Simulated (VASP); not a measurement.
Wanted: the native input for a VASP 6.6.1 run.

| Item | Value |
| --- | --- |
| Task | electric field gradients |
| Functional | PBE |
| Potentials or basis | VASP PAW PBE potentials, release 64 (C) |
| Cutoff | 520 eV |
| k mesh | 21 × 21 × 1 |
| Occupations | fermi-dirac, width 0.03 eV |
| Spin | no spin polarisation |
| Dipole correction | yes |
| Further INCAR settings | ALGO = Normal; EDIFF = 1e-08; NBANDS = 8; NELMDL = -8 |

The structure of C lies in POSCAR:

```
C
1.0
    1.7253857788      0.0000000000      0.0000000000
   -0.8626928894      1.4942279158      0.0000000000
    0.0000000000      0.0000000000     16.0000000000
C
1
Direct
    0.0000000000      0.0000000000      0.5000000000
```

These files were run (other wordings do the same):

INCAR

```
PREC = Accurate ; ENCUT = 520
EDIFF = 1E-8 ; ISMEAR = -1
SIGMA = 0.03 ; LREAL = F
LASPH = T ; NELM = 120
ALGO = Normal ; ISIF = 2
LWAVE = F ; LCHARG = F
LDIPOL = T ; IDIPOL = 3
DIPOL = 0.5 0.5 0.500 ; GGA = PE
LEFG = T ; NBANDS = 8
GGA_COMPAT = F ; NELMDL = -8
```

KPOINTS

```
Automatic mesh
0
Gamma
  21 21 1
```

Potentials or basis: VASP PAW PBE potentials, release 64 (C).

The run is started by

```bash
$ cat potpaw_PBE.64/C/POTCAR > POTCAR
$ mpirun -np 1 vasp_std > vasp.out
```

It gave:

```yaml
Band_gap_on_the_k_mesh: zero (bands 2 and 3 overlap by 1.23 eV)
Largest_electric_field_gradient_by_atom: C -33.5 V/Å²
```

Caveat: without QUAD_EFG the Cq values of the log hold for a quadrupole moment of 1 mb, not for the nuclei.

Wall time 16 s on 1 thread of Intel(R) Xeon(R) Platinum 8559C (Emerald Rapids), with other jobs on the host, peak memory 0.15 GiB.
